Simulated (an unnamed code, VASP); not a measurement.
P2C3 in VASP and in the unnamed code

INCAR

```
SYSTEM = P2C3
  PREC = Accurate
  ENCUT = 600
  EDIFF = 1E-7
  ISMEAR = 0
  SIGMA = 0.1
  LREAL = .FALSE.
  LASPH = .TRUE.
  NELM = 120
  ALGO = Normal
  ISIF = 3
  LWAVE = .FALSE.
  LCHARG = .FALSE.
  GGA = PE
  IBRION = 2
  NSW = 100
  EDIFFG = -0.01
  GGA_COMPAT = .FALSE.
  NELMIN = 4
```

KPOINTS

```
Automatic mesh
0
G
  12 12 6
  0 0 0
```

File POSCAR:

```
P2C3
1.0
    2.8889925581      0.0000000000      0.0000000000
   -1.4444962791      2.5019409467      0.0000000000
    0.0000000000      0.0000000000      6.5772733277
P C
2 3
Direct
    0.3333333333      0.6666666667      0.2146545627
    0.6666666667      0.3333333333      0.7853454373
    0.3333333333      0.6666666667      0.6756924169
    0.6666666667      0.3333333333      0.3243075831
    0.0000000000      0.0000000000      0.0000000000
```

Input for the unnamed code:

```yaml
crystal:
  lattice:
    - [2.8889925581, 0.0, 0.0]
    - [-1.4444962791, 2.5019409467, 0.0]
    - [0.0, 0.0, 6.5772733277]
  atoms:
    - { symbol: P, position: [0.3333333333, 0.6666666667, 0.2146545627] }
    - { symbol: P, position: [0.6666666667, 0.3333333333, 0.7853454373] }
    - { symbol: C, position: [0.3333333333, 0.6666666667, 0.6756924169] }
    - { symbol: C, position: [0.6666666667, 0.3333333333, 0.3243075831] }
    - { symbol: C, position: [0.0, 0.0, 0.0] }
basis:
  ecutwfc: 420
kpoints:
  mp_grid: { grid: [12, 12, 6] }
hamiltonian:
  xc: pbe
scf:
  occupations: { method: gaussian, width: 0.1 }
output:
  forces: true
  stress: true
  eigenvalues: true
relax:
  adjacent_minimum: "off"
  f_tol: 0.01
  max_steps: 80
  cell: { stress_tol: 0.05 }
```

Change from the starting cell: species swapped into the Si2Rh3 type (P-3m1, No. 164).

Alike in both runs: task relaxation of cell and atoms; functional PBE; k mesh 12 × 12 × 6; occupations gaussian, width 0.1 eV; no spin polarisation.

|  | VASP | unnamed code |
| --- | --- | --- |
| version | VASP 6.6.1 | unnamed code |
| potentials or method | VASP PAW PBE potentials, release 64 (P, C) | scalar-relativistic, plane waves, PAW |
| plane-wave cutoff (eV) | 600 | 420 |
| valence electrons in the cell | 22 | 22 |

The unnamed code gave:

```
gap on the k mesh at the Fermi level, each at its own relaxed structure (eV)  : none
relaxed volume (Å³/atom)                                                      : 9.45
relaxed length of the cell vector where the two differ most in proportion (Å) : 6.581
```

Problem. Estimate VASP's values.

Solution. gap on the k mesh at the Fermi level, each at its own relaxed structure (eV): none; relaxed volume (Å³/atom): 9.42; relaxed length of the cell vector where the two differ most in proportion (Å): 6.573.

A gap of «none» marks a metal or a gap that the smearing closes.

How long it took:

|  | VASP | unnamed code |
| --- | --- | --- |
| wall time | not given | 40 s |
| run on | 1 core | 1 thread |
| processor | Intel Xeon 8259CL | Intel Xeon at 2.7 GHz |
| launch command | `mpirun -np 1 vasp_std > vasp.out` | `dft run input.yaml --threads 1 --pin off --max-ram 2560MiB --backend cpu --events-out ev --progress --plain --runs-dir out` |

Each run was timed once on a shared host, so it is rough. The unnamed code's time covers its whole relaxation, of 6 steps. The unnamed code was a development build.
